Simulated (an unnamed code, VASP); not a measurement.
## Ca2YS6 in VASP and in the unnamed code

```
Ca Y S
1.0
     0.00000    4.68005    4.68005
     4.68005    0.00000    4.68005
     4.68005    4.68005    0.00000
Ca Y S
2 1 6
Direct
  0.25000 0.25000 0.25000
  0.75000 0.75000 0.75000
  0.00000 0.00000 0.00000
  0.72424 0.27576 0.27576
  0.27576 0.72424 0.72424
  0.27576 0.72424 0.27576
  0.72424 0.27576 0.72424
  0.27576 0.27576 0.72424
  0.72424 0.72424 0.27576
```

Change from the starting cell: ordered vacancies on the cation sites of perovskite (Fm-3m, No. 225).

Alike in both runs: task relaxation of cell and atoms; functional PBE; k mesh 8 × 8 × 8; occupations gaussian, width 0.1 eV; no spin polarisation.

|  | VASP | unnamed code |
| --- | --- | --- |
| version | VASP 6.6.1 | unnamed code |
| potentials or method | VASP PAW PBE potentials, release 64 (Ca_sv, Y_sv, S) | scalar-relativistic, plane waves, PAW |
| plane-wave cutoff (eV) | 600 | 420 |
| valence electrons in the cell | 67 | 67 |

The unnamed code gave:

```
gap on the k mesh at the Fermi level, each at its own relaxed structure (eV)  : none
relaxed volume (Å³/atom)                                                      : 22.78
relaxed length of the cell vector where the two differ most in proportion (Å) : 6.619
```

Problem. Estimate VASP's values.

Solution. gap on the k mesh at the Fermi level, each at its own relaxed structure (eV): none; relaxed volume (Å³/atom): 22.78; relaxed length of the cell vector where the two differ most in proportion (Å): 6.618.

A gap of «none» marks a metal or a gap that the smearing closes.

Time and hardware:

- unnamed code: 34 s of wall time on 1 thread of an Intel Xeon Platinum 8488C (Sapphire Rapids), started by `dft run input.yaml --threads 1 --pin off --max-ram 2048MiB --backend cpu --events-out ev --progress --plain --runs-dir out`.

Each run was timed once on a shared host, so it is rough. The unnamed code's time covers its whole relaxation, of 2 steps. The unnamed code was a development build. These times show the scale of the cost.
